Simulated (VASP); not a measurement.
# Nd3Si2I (I4/mmm) in VASP: single point with PBE

Aim: the single point of Nd3Si2I with PBE.

Everything below comes from runs of VASP 6.6.1. Logs are shortened: lines on timing, memory, paths and dates and some standing lists are left out, and cuts for length are marked.

### Step 1. The cell of the first run

Symmetry: I4/mmm, No. 139, tetragonal system. Conventional cell: a = 5.397 Å, b = 5.397 Å, c = 15.951 Å, α = 90.00°, β = 90.00°, γ = 90.00°. Nd (site symmetry -4m2) has 4 Si at 2.95 Å and 4 Nd at 3.82 Å within 3.9 Å. Within 3.9 Å of Nd (site symmetry 4/mmm) lie 2 Si at 2.79 Å and 4 I at 3.82 Å. Si (site symmetry 4mm) has 5 Nd at 2.79 to 2.95 Å within 3.7 Å. Within 5.4 Å of I (site symmetry 4/mmm) lie 12 Nd at 3.82 to 4.81 Å and 10 Si at 4.73 to 5.18 Å and 4 I at 5.40 Å.

The cell was generated, and may not be a known phase.

### Step 2. Single point, PBE

Contents of INCAR:

```
SYSTEM = Nd3Si2I
PREC = Accurate ; ENCUT = 500
EDIFF = 1E-6 ; ISMEAR = 0
SIGMA = 0.15 ; LREAL = .False.
LASPH = .True. ; NELM = 200
ALGO = Normal ; ISIF = 2
LWAVE = .False. ; LCHARG = .False.
GGA = PE ; NBANDS = 33
GGA_COMPAT = .False. ; LMAXMIX = 6
```

Contents of KPOINTS:

```
regular mesh
0
Gamma
  3 3 3
  0 0 0
```

Contents of POSCAR:

```
Nd3Si2I
1.0
   -2.6983529577      2.6983529577      7.9756367379
    2.6983529577     -2.6983529577      7.9756367379
    2.6983529577      2.6983529577     -7.9756367379
Nd Si I
3 2 1
Direct
    0.7500000000      0.2500000000      0.5000000000
    0.2500000000      0.7500000000      0.5000000000
    0.0000000000      0.0000000000      0.0000000000
    0.8248978224      0.8248978224      0.0000000000
    0.1751021776      0.1751021776      0.0000000000
    0.5000000000      0.5000000000      0.0000000000
```

Potentials or basis: VASP PAW PBE potentials, release 64 (Nd_3, Si, I), 4f in core.

The run is started by

```bash
> cat potpaw_PBE.64/Nd_3/POTCAR potpaw_PBE.64/Si/POTCAR potpaw_PBE.64/I/POTCAR > POTCAR
> mpirun -np 1 vasp_std > vasp.out
```

OUTCAR:

```text
SYSTEM = Nd3Si2I
   PREC = Accurate
   ENCUT = 500
   EDIFF = 1E-6
   ISMEAR = 0
   LREAL = .False.
   LASPH = .True.
   NELM = 200
   ISIF = 2
   GGA = PE

 ion  position               nearest neighbor table
   1  0.750  0.250  0.500-   5 2.95   4 2.95   4 2.95   5 2.95
   2  0.250  0.750  0.500-   5 2.95   4 2.95   4 2.95   5 2.95
   3  0.000  0.000  0.000-   4 2.79   5 2.79
   4  0.825  0.825  0.000-   3 2.79   2 2.95   1 2.95   1 2.95   2 2.95
   5  0.175  0.175  0.000-   3 2.79   1 2.95   2 2.95   2 2.95   1 2.95
   6  0.500  0.500  0.000-

  LATTYP: Found a body centered tetragonal cell.
 ALAT       =     5.3967059154
 C/A-ratio  =     2.9557425818

  Lattice vectors:

 A1 = (  -2.6983529577,   2.6983529577,   7.9756367379)
 A2 = (   2.6983529577,  -2.6983529577,   7.9756367379)
 A3 = (   2.6983529577,   2.6983529577,  -7.9756367379)

Analysis of symmetry for initial positions (statically):
=====================================================================
 Subroutine PRICEL returns:
 Original cell was already a primitive cell.

 Routine SETGRP: Setting up the symmetry group for a
 body centered tetragonal supercell.

 Subroutine GETGRP returns: Found 16 space group operations
 (whereof 16 operations were pure point group operations)
 out of a pool of 16 trial point group operations.

The static configuration has the point symmetry D_4h.

Analysis of symmetry for dynamics (positions and initial velocities):
=====================================================================
 Subroutine PRICEL returns:
 Original cell was already a primitive cell.

 Routine SETGRP: Setting up the symmetry group for a
 body centered tetragonal supercell.

 Subroutine GETGRP returns: Found 16 space group operations
 (whereof 16 operations were pure point group operations)
 out of a pool of 16 trial point group operations.

The dynamic configuration has the point symmetry D_4h.

 Subroutine INISYM returns: Found 16 space group operations
 (whereof 16 operations are pure point group operations),
 and found     1 'primitive' translations

----------------------------------------------------------------------------------------

                                     Primitive cell

  volume of cell :     232.2859

  direct lattice vectors                    reciprocal lattice vectors
    -2.698352958  2.698352958  7.975636738     0.000000000  0.185298220  0.062690919
     2.698352958 -2.698352958  7.975636738     0.185298220  0.000000000  0.062690919
[... 77 lines left out ...]
   NSW    =      0    number of steps for IOM
   IBRION =     -1    ionic relax: 0-MD 1-quasi-New 2-CG
   NFREE  =      0    steps in history (QN), initial steepest desc. (CG)
   ISIF   =      2    stress and relaxation
   ISYM   =      2    0-nonsym 1-usesym 2-fastsym
   POTIM  = 0.5000    time-step for ionic-motion
   TEBEG  =    0.0;   TEEND  =   0.0 temperature during run
   PSTRESS=    0.0 pullay stress
   NELECT =      48.0000    total number of electrons
   NUPDOWN=      -1.0000    fix difference up-down
   EMIN   =  10.00;   EMAX   =-10.00  energy-range for DOS
   EFERMI =   0.00;   METHOD = LEGACY
   ISMEAR =     0;   SIGMA  =   0.15  broadening in eV -4-tet -1-fermi 0-gaus
   EFERMI_NEDOS =   21; number of points for ismear=-14 and -15
   IALGO  =     38    algorithm
   IMIX   =      4    mixing-type and parameters
     AMIX     =   0.40;   BMIX     =  1.00
     AMIX_MAG =   1.60;   BMIX_MAG =  1.00
  volume/ion in A,a.u.               =      38.71       261.26
  Fermi-wavevector in a.u.,A,eV,Ry     =   0.967864  1.828998 12.745400  0.936761
  Thomas-Fermi vector in A             =   2.097785
   LORBIT       =      0    0 simple, 1 ext, 2 COOP (PROOUT), +10 PAW based schemes
   GGA     = PE    functional components
   LHFCALC =     F    Hartree Fock is set to
   AEXX    =    0.0000 exact exchange contribution
   IVDW    =     0    specifies the selected vdW correction
   LEPSILON=     F    determine dielectric tensor
   LRPA    =     F    only Hartree local field effects (RPA)
 non-spin polarized calculation
 Gauss-broadening in eV      SIGMA  =   0.15
  energy-cutoff  :      500.00
  volume of cell :      232.29
 maximum number of plane-waves:      5916
   NGX = 33   NGY = 33   NGZ = 33

 number of electron      48.0000000 magnetization

 Free energy of the ion-electron system (eV)
  ---------------------------------------------------
  ext. energy  EPLUGINS =         0.00000000
  ---------------------------------------------------
  free energy    TOTEN  =       -28.20947982 eV

  energy without entropy =      -28.17284228  energy(sigma->0) =      -28.19116105

 E-fermi :   2.5936     XC(G=0):  -8.2382

 val. band max:        2.5877077885   @ k =  -0.3333   0.3333   0.0000
 cond. band min:       2.6862733374   @ k =  -0.3333  -0.3333   0.3333
 fundamental gap:      0.0985655489
 Fermi energy:         2.5936402063

 k-point     1 :       0.0000    0.0000    0.0000
  band No.  band energies     occupation
      1     -36.5591      2.00000
      2     -35.2574      2.00000
      3     -35.2055      2.00000
      4     -17.7485      2.00000
      5     -17.7485      2.00000
      6     -17.3906      2.00000
[... 205 lines left out ...]
     32       5.2885      0.00000
     33       6.1486      0.00000

------------------------ aborting loop because EDIFF is reached ----------------------------------------

  FORCE on cell =-STRESS in cart. coord.  units (eV):
  Direction    XX          YY          ZZ          XY          YZ          ZX
  --------------------------------------------------------------------------------------
  -------------------------------------------------------------------------------------
  Total       -0.8749057     -0.8749057     -0.3005259      0.0000000     -0.0000000      0.0000000
  in kB       -6.0346065     -6.0346065     -2.0728582      0.0000000     -0.0000000      0.0000000
  external PRESSURE =      -4.7140237 kB  Pullay stress =       0.0000000 kB

 VOLUME and BASIS-vectors are now :
 -----------------------------------------------------------------------------
  energy-cutoff  :      500.00
  volume of cell :      232.29
      direct lattice vectors                 reciprocal lattice vectors
    -2.698352958  2.698352958  7.975636738     0.000000000  0.185298220  0.062690919
     2.698352958 -2.698352958  7.975636738     0.185298220  0.000000000  0.062690919
     2.698352958  2.698352958 -7.975636738     0.185298220  0.185298220  0.000000000

 POSITION                                       TOTAL-FORCE (eV/Angst)
 -----------------------------------------------------------------------------------
     -0.00000      2.69835      3.98782         0.000000      0.000000     -0.000000
      2.69835     -0.00000      3.98782         0.000000      0.000000     -0.000000
      0.00000      0.00000      0.00000         0.000000      0.000000      0.000000
      0.00000      0.00000     13.15817        -0.000000     -0.000000     -0.040333
      0.00000      0.00000      2.79310        -0.000000     -0.000000      0.040333
      0.00000      0.00000      7.97564         0.000000      0.000000      0.000000
 -----------------------------------------------------------------------------------
    total drift:                               -0.000000     -0.000000     -0.000000

  FREE ENERGIE OF THE ION-ELECTRON SYSTEM (eV)
  ---------------------------------------------------
  free  energy   TOTEN  =       -28.2094798208 eV

  energy  without entropy=      -28.1728422761  energy(sigma->0) =      -28.19116105
```

OSZICAR:

```text
N       E                     dE             d eps       ncg     rms          rms(c)
DAV:   1     0.345758491364E+03    0.34576E+03   -0.20352E+04   396   0.123E+03
DAV:   2    -0.626488576724E+01   -0.35202E+03   -0.34003E+03   476   0.287E+02
DAV:   3    -0.297387256946E+02   -0.23474E+02   -0.23046E+02   592   0.602E+01
DAV:   4    -0.317353109336E+02   -0.19966E+01   -0.19911E+01   688   0.157E+01
DAV:   5    -0.317794058734E+02   -0.44095E-01   -0.44085E-01   568   0.227E+00    0.981E+00
DAV:   6    -0.286263093475E+02    0.31531E+01   -0.60120E+00   494   0.838E+00    0.530E+00
DAV:   7    -0.282344234373E+02    0.39189E+00   -0.27430E+00   527   0.523E+00    0.231E+00
DAV:   8    -0.282343297374E+02    0.93700E-04   -0.53349E-01   510   0.232E+00    0.115E+00
DAV:   9    -0.282044036059E+02    0.29926E-01   -0.99736E-02   488   0.115E+00    0.417E-01
DAV:  10    -0.282078695053E+02   -0.34659E-02   -0.20232E-02   632   0.369E-01    0.296E-01
DAV:  11    -0.282093442494E+02   -0.14747E-02   -0.26152E-03   496   0.234E-01    0.774E-02
DAV:  12    -0.282094225732E+02   -0.78324E-04   -0.51835E-04   512   0.902E-02    0.571E-02
DAV:  13    -0.282094698250E+02   -0.47252E-04   -0.14039E-04   560   0.380E-02    0.140E-02
DAV:  14    -0.282094789723E+02   -0.91472E-05   -0.31802E-05   536   0.179E-02    0.788E-03
DAV:  15    -0.282094798208E+02   -0.84857E-06   -0.24527E-06   456   0.658E-03
   1 F= -.28209480E+02 E0= -.28191161E+02  d E =-.366375E-01
```

It took 58 s on 1 thread of Intel Xeon 6975P-C (Granite Rapids), shared host; peak memory 0.58 GiB.

Results:

```
Free energy            : -28.2095 eV
Pressure               : -0.5 GPa
Largest force          : 0.040 eV/Å
Band gap on the k mesh : zero (bands 24 and 25 overlap by 0.13 eV)
```

Forces on the atoms (eV/Å):
```
Nd   0.000  0.000  0.000
Nd   0.000  0.000  0.000
Nd   0.000  0.000  0.000
Si   0.000  0.000 -0.040
Si   0.000  0.000  0.040
I    0.000  0.000  0.000
```

Levels at points of the mesh, in eV from the Fermi level:
```csv
k point,band 22,band 23,band 24,band 25,band 26,band 27
"(0.00, 0.00, 0.00)",-0.61,-0.61,-0.56,-0.13,0.18,0.22
```

Caveat: the k points lie up to 0.41 Å⁻¹ apart; spin-orbit coupling is left out, which moves the levels of the heavy elements; the 4f electrons are frozen in the core, so they carry no moment and show no levels; the run has no spin polarisation. Spin polarisation is off, so any magnetic state and its effect on volume and gap are missing.

The gap in the log of VASP goes by the Fermi energy; the results here count the filled bands.